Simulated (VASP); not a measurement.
# SiC (P6_3mc) in VASP: notebook

The runs below take SiC through single point, relaxation of the atoms, with LDA.

All numbers are computed with VASP 6.6.1; they aren't measurements. Logs are shortened: lines on timing, memory, paths and dates and some standing lists are left out, and cuts for length are marked.

## 1. The cell of the first run

The structure is hexagonal, space group P6_3mc (No. 186). The conventional cell has a = 3.026 Å, b = 3.026 Å, c = 4.966 Å, α = 90.00°, β = 90.00°, γ = 120.00°. Si (site symmetry 3m) has 4 C at 1.85 to 1.87 Å within 2.5 Å. Within 2.5 Å of C (site symmetry 3m) lie 4 Si at 1.85 to 1.87 Å.

## 2. Single point, LDA (strained cell)

The input, INCAR:

```
PREC     = Accurate       # precision mode
ENCUT    = 600            # plane-wave cutoff, eV
EDIFF    = 1E-6           # SCF threshold, eV
ISMEAR   = 0              # smearing method
SIGMA    = 0.02           # smearing width, eV
LREAL    = False          # projectors in reciprocal space
LASPH    = True           # aspherical terms in the spheres
NELM     = 120            # most SCF steps
ALGO     = Normal         # electronic algorithm
ISIF     = 2              # what is computed and relaxed
LWAVE    = False          # write WAVECAR
LCHARG   = True           # write CHGCAR
LELF     = True           # ELF
LVHAR    = True         
NBANDS   = 16             # bands
GGA_COMPAT= False
```

The input, KPOINTS:

```
regular mesh
0
Gamma
  9 9 6
```

The input, POSCAR:

```
SiC
1.0
    3.0258733971      0.0000000000      0.0000000000
   -1.5129366985      2.6204832305      0.0000000000
    0.0000000000      0.0000000000      4.9658050773
Si C
2 2
Direct
    0.3333333333      0.6666666667     -0.0003778913
    0.6666666667      0.3333333333      0.4996221087
    0.3333333333      0.6666666667      0.3753778913
    0.6666666667      0.3333333333      0.8753778913
```

Potentials or basis: VASP PAW LDA potentials, release 64 (Si, C).

Command:

```console
cat potpaw_LDA.64/Si/POTCAR potpaw_LDA.64/C/POTCAR > POTCAR
mpirun -np 1 vasp_std > vasp.out
```

OUTCAR:

```text
PREC = Accurate
   ENCUT = 600
   EDIFF = 1E-6
   ISMEAR = 0
   LREAL = False
   LASPH = True
   NELM = 120
   ISIF = 2

 ion  position               nearest neighbor table
   1  0.333  0.667  1.000-   4 1.85   4 1.85   4 1.85   3 1.87   2 3.04   2 3.04   2 3.04   2 3.04
                             2 3.04   2 3.04
   2  0.667  0.333  0.500-   3 1.85   3 1.85   3 1.85   4 1.87   1 3.04   1 3.04   1 3.04   1 3.04
                             1 3.04   1 3.04
   3  0.333  0.667  0.375-   2 1.85   2 1.85   2 1.85   1 1.87
   4  0.667  0.333  0.875-   1 1.85   1 1.85   1 1.85   2 1.87

  LATTYP: Found a hexagonal cell.
 ALAT       =     3.0258733971
 C/A-ratio  =     1.6411146223

  Lattice vectors:

 A1 = (   3.0258733971,   0.0000000000,   0.0000000000)
 A2 = (  -1.5129366985,   2.6204832305,   0.0000000000)
 A3 = (   0.0000000000,   0.0000000000,   4.9658050773)

Analysis of symmetry for initial positions (statically):
=====================================================================
 Subroutine PRICEL returns:
 Original cell was already a primitive cell.

 Routine SETGRP: Setting up the symmetry group for a
 hexagonal supercell.

 Subroutine GETGRP returns: Found 12 space group operations
 (whereof  6 operations were pure point group operations)
 out of a pool of 24 trial point group operations.

The static configuration has the point symmetry C_3v.
 The point group associated with its full space group is C_6v.

Analysis of symmetry for dynamics (positions and initial velocities):
=====================================================================
 Subroutine PRICEL returns:
 Original cell was already a primitive cell.

 Routine SETGRP: Setting up the symmetry group for a
 hexagonal supercell.

 Subroutine GETGRP returns: Found 12 space group operations
 (whereof  6 operations were pure point group operations)
 out of a pool of 24 trial point group operations.

The dynamic configuration has the point symmetry C_3v.
 The point group associated with its full space group is C_6v.

 Subroutine INISYM returns: Found 12 space group operations
 (whereof  6 operations are pure point group operations),
 and found     1 'primitive' translations

----------------------------------------------------------------------------------------

                                     Primitive cell

  volume of cell :      39.3751

  direct lattice vectors                    reciprocal lattice vectors
     3.025873397  0.000000000  0.000000000     0.330483093  0.190804503  0.000000000
    -1.512936698  2.620483231  0.000000000     0.000000000  0.381609006  0.000000000
     0.000000000  0.000000000  4.965805077     0.000000000  0.000000000  0.201377216

  length of vectors
     3.025873397  3.025873397  4.965805077     0.381609006  0.381609006  0.201377216

  position of ions in fractional coordinates (direct lattice)
     0.333333333  0.666666667  0.999622109
     0.666666667  0.333333333  0.499622109
     0.333333333  0.666666667  0.375377891
     0.666666667  0.333333333  0.875377891

  ion indices of the primitive-cell ions
   primitive index   ion index
                 1           1
                 2           2
                 3           3
                 4           4

----------------------------------------------------------------------------------------

 KPOINTS: regular mesh

Automatic generation of k-mesh.
 Grid dimensions read from file:
 generate k-points for:    9    9    6

 Generating k-lattice:

  Cartesian coordinates                     Fractional coordinates (reciprocal lattice)
     0.036720344  0.021200500  0.000000000     0.111111111 -0.000000000  0.000000000
     0.000000000  0.042401001  0.000000000     0.000000000  0.111111111  0.000000000
     0.000000000  0.000000000  0.033562869     0.000000000  0.000000000  0.166666667

  Length of vectors
     0.042401001  0.042401001  0.033562869

  Shift w.r.t. Gamma in fractional coordinates (k-lattice)
     0.000000000  0.000000000  0.000000000

 Subroutine IBZKPT returns following result:
 ===========================================

 Found     48 irreducible k-points:

 Following reciprocal coordinates:
            Coordinates               Weight
  0.000000  0.000000  0.000000      1.000000
  0.111111  0.000000  0.000000      6.000000
  0.222222  0.000000  0.000000      6.000000
  0.333333  0.000000  0.000000      6.000000
  0.444444  0.000000  0.000000      6.000000
  0.111111  0.111111  0.000000      6.000000
[... 16 lines left out ...]
  0.333333  0.222222  0.166667     24.000000
  0.333333  0.333333  0.166667      4.000000
 [... further k-points ...]
   k-points           NKPTS =     48   k-points in BZ     NKDIM =     48   number of bands    NBANDS=     16
   number of dos      NEDOS =    301   number of ions     NIONS =      4
   total plane-waves  NPLWV =  23040
   dimension x,y,z NGX =    24 NGY =   24 NGZ =   40
   dimension x,y,z NGXF=    48 NGYF=   48 NGZF=   80
   ions per type =               2   2
   NGX,Y,Z   is equivalent  to a cutoff of  13.19, 13.19, 13.39 a.u.
   NGXF,Y,Z  is equivalent  to a cutoff of  26.37, 26.37, 26.78 a.u.
 SYSTEM =  unknown system
   PREC   = accura    normal or accurate (medium, high low for compatibility)
   ISTART =      0    job   : 0-new  1-cont  2-samecut
   ICHARG =      2    charge: 1-file 2-atom 10-const
   ISPIN  =      1    spin polarized calculation?
   LNONCOLLINEAR =      F non collinear calculations
   LSORBIT =      F    spin-orbit coupling
   LASPH  =      T    aspherical Exc in radial PAW
   ENCUT  =  600.0 eV  44.10 Ry    6.64 a.u.   6.04  6.04  9.92*2*pi/ulx,y,z
   NELM   =    120;   NELMIN=  2; NELMDL= -5     # of ELM steps
   EDIFF  = 0.1E-05   stopping-criterion for ELM
   LREAL  =      F    real-space projection
   EDIFFG = 0.1E-04   stopping-criterion for IOM
   NSW    =      0    number of steps for IOM
   IBRION =     -1    ionic relax: 0-MD 1-quasi-New 2-CG
   NFREE  =      0    steps in history (QN), initial steepest desc. (CG)
   ISIF   =      2    stress and relaxation
   ISYM   =      2    0-nonsym 1-usesym 2-fastsym
   POTIM  = 0.5000    time-step for ionic-motion
   TEBEG  =    0.0;   TEEND  =   0.0 temperature during run
   PSTRESS=    0.0 pullay stress
   NELECT =      16.0000    total number of electrons
   NUPDOWN=      -1.0000    fix difference up-down
   EMIN   =  10.00;   EMAX   =-10.00  energy-range for DOS
   EFERMI =   0.00;   METHOD = LEGACY
   ISMEAR =     0;   SIGMA  =   0.02  broadening in eV -4-tet -1-fermi 0-gaus
   EFERMI_NEDOS =   21; number of points for ismear=-14 and -15
   IALGO  =     38    algorithm
   IMIX   =      4    mixing-type and parameters
     AMIX     =   0.40;   BMIX     =  1.00
     AMIX_MAG =   1.60;   BMIX_MAG =  1.00
  volume/ion in A,a.u.               =       9.84        66.43
  Fermi-wavevector in a.u.,A,eV,Ry     =   1.212572  2.291429 20.005068  1.470331
  Thomas-Fermi vector in A             =   2.348052
   LORBIT       =      0    0 simple, 1 ext, 2 COOP (PROOUT), +10 PAW based schemes
   GGA     = CA    functional components
   LHFCALC =     F    Hartree Fock is set to
   AEXX    =    0.0000 exact exchange contribution
   IVDW    =     0    specifies the selected vdW correction
   LEPSILON=     F    determine dielectric tensor
   LRPA    =     F    only Hartree local field effects (RPA)
 non-spin polarized calculation
 Gauss-broadening in eV      SIGMA  =   0.02
  energy-cutoff  :      600.00
  volume of cell :       39.38
 maximum number of plane-waves:      1338
   NGX = 13   NGY = 13   NGZ = 19

 number of electron      15.9999999 magnetization

 Free energy of the ion-electron system (eV)
  ---------------------------------------------------
  ext. energy  EPLUGINS =         0.00000000
  ---------------------------------------------------
  free energy    TOTEN  =       -33.24932581 eV

  energy without entropy =      -33.24932581  energy(sigma->0) =      -33.24932581

 E-fermi :   8.9521     XC(G=0): -11.7618

 val. band max:        8.7896402560   @ k =   0.0000   0.0000   0.0000
 cond. band min:      10.8493926100   @ k =   0.3333   0.3333   0.0000
 fundamental gap:      2.0597523540
 Fermi energy:         8.9520885508

 k-point     1 :       0.0000    0.0000    0.0000
  band No.  band energies     occupation
      1      -7.0880      2.00000
      2      -3.2821      2.00000
      3      -0.2172      2.00000
      4       7.4508      2.00000
      5       7.4508      2.00000
      6       8.6714      2.00000
[... 8 lines left out ...]
     15      17.9842      0.00000
     16      20.3510      0.00000

 k-point     2 :       0.1111    0.0000    0.0000
  band No.  band energies     occupation
      1      -6.8650      2.00000
      2      -3.0914      2.00000
      3      -0.0086      2.00000
      4       6.2977      2.00000
      5       7.0787      2.00000
      6       8.0280      2.00000
[... 8 lines left out ...]
     15      18.4816      0.00000
     16      18.9274      0.00000

 k-point     3 :       0.2222    0.0000    0.0000
  band No.  band energies     occupation
      1      -6.2055      2.00000
      2      -2.5503      2.00000
      3       0.5878      2.00000
      4       4.0810      2.00000
      5       6.3245      2.00000
      6       6.3638      2.00000
[... 8 lines left out ...]
     15      18.9069      0.00000
     16      19.3904      0.00000

 k-point     4 :       0.3333    0.0000    0.0000
  band No.  band energies     occupation
      1      -5.1520      2.00000
      2      -1.8400      2.00000
      3       1.2129      2.00000
      4       2.2877      2.00000
      5       4.4059      2.00000
      6       5.7462      2.00000
[... 8 lines left out ...]
     15      19.9846      0.00000
     16      21.2561      0.00000

 k-point     5 :       0.4444    0.0000    0.0000
  band No.  band energies     occupation
      1      -3.8941      2.00000
      2      -1.8439      2.00000
      3       0.8321      2.00000
      4       2.6833      2.00000
      5       2.9846      2.00000
      6       5.4070      2.00000
[... 8 lines left out ...]
     15      19.9678      0.00000
     16      21.3936      0.00000

 k-point     6 :       0.1111    0.1111    0.0000
  band No.  band energies     occupation
      1      -6.4234      2.00000
      2      -2.7242      2.00000
      3       0.3960      2.00000
      4       4.9225      2.00000
      5       5.9966      2.00000
      6       7.2213      2.00000
[... 8 lines left out ...]
     15      18.7402      0.00000
     16      19.0950      0.00000
[... 267 lines left out ...]
 k-point    21 :       0.4444    0.1111    0.1667
  band No.  band energies     occupation
      1      -3.2967      2.00000
      2      -2.0105      2.00000
      3       0.6396      2.00000
      4       1.9755      2.00000
      5       3.8427      2.00000
      6       4.7526      2.00000
[... 8 lines left out ...]
     15      20.5132      0.00000
     16      22.3147      0.00000

 k-point    22 :       0.2222    0.2222    0.1667
  band No.  band energies     occupation
      1      -4.4134      2.00000
      2      -1.8920      2.00000
      3       1.4079      2.00000
      4       3.1226      2.00000
      5       3.5133      2.00000
      6       4.2830      2.00000
[... 8 lines left out ...]
     15      19.3438      0.00000
     16      20.3922      0.00000

 k-point    23 :       0.3333    0.2222    0.1667
  band No.  band energies     occupation
      1      -3.2095      2.00000
      2      -1.7584      2.00000
      3       1.0864      2.00000
      4       2.2832      2.00000
      5       3.0094      2.00000
      6       4.4163      2.00000
[... 8 lines left out ...]
     15      20.4941      0.00000
     16      21.3314      0.00000

 k-point    24 :       0.3333    0.3333    0.1667
  band No.  band energies     occupation
      1      -2.2436      2.00000
      2      -2.2436      2.00000
      3       1.8521      2.00000
      4       1.9584      2.00000
      5       1.9584      2.00000
      6       4.4254      2.00000
[... 8 lines left out ...]
     15      21.1623      0.00000
     16      21.4885      0.00000

 [... further k-points ...]

------------------------ aborting loop because EDIFF is reached ----------------------------------------

  FORCE on cell =-STRESS in cart. coord.  units (eV):
  Direction    XX          YY          ZZ          XY          YZ          ZX
  --------------------------------------------------------------------------------------
  -------------------------------------------------------------------------------------
  Total        1.8769103      1.8769103      1.8488469      0.0000000      0.0000000     -0.0000000
  in kB       76.3716719     76.3716719     75.2297668      0.0000000      0.0000000     -0.0000000
  external PRESSURE =      75.9910369 kB  Pullay stress =       0.0000000 kB

 VOLUME and BASIS-vectors are now :
 -----------------------------------------------------------------------------
  energy-cutoff  :      600.00
  volume of cell :       39.38
      direct lattice vectors                 reciprocal lattice vectors
     3.025873397  0.000000000  0.000000000     0.330483093  0.190804503  0.000000000
    -1.512936698  2.620483231  0.000000000     0.000000000  0.381609006  0.000000000
     0.000000000  0.000000000  4.965805077     0.000000000  0.000000000  0.201377216

 POSITION                                       TOTAL-FORCE (eV/Angst)
 -----------------------------------------------------------------------------------
     -0.00000      1.74699      4.96393         0.000000     -0.000000      0.000044
      1.51294      0.87349      2.48103        -0.000000      0.000000      0.000044
     -0.00000      1.74699      1.86405        -0.000000     -0.000000     -0.000044
      1.51294      0.87349      4.34696         0.000000     -0.000000     -0.000044
 -----------------------------------------------------------------------------------
    total drift:                                0.000000      0.000000     -0.000118

  FREE ENERGIE OF THE ION-ELECTRON SYSTEM (eV)
  ---------------------------------------------------
  free  energy   TOTEN  =       -33.2493258116 eV

  energy  without entropy=      -33.2493258116  energy(sigma->0) =      -33.24932581
```

It took 22 s on 1 thread of Intel Xeon (Emerald Rapids), shared host; peak memory 0.15 GiB.

Results:

| Item | Value |
| --- | --- |
| Free energy | -33.2493 eV |
| Pressure | 7.6 GPa |
| Band gap on the k mesh | 2.06 eV (least direct gap 4.01 eV) |

Levels at points of the mesh, in eV from the valence-band top:
```csv
k point,band 6,band 7,band 8,band 9,band 10,band 11
"(0.00, 0.00, 0.00)",-0.12,0.00,0.00,5.18,6.73,6.85
"(0.00, 0.00, 0.50)",-0.72,-0.72,-0.72,6.25,6.25,7.51
```

Caveat: the cell differs from its parent crystal (strained cell); the cell stands under pressure. A k mesh can miss the band edges.

(Continued in part 2 of 3.)
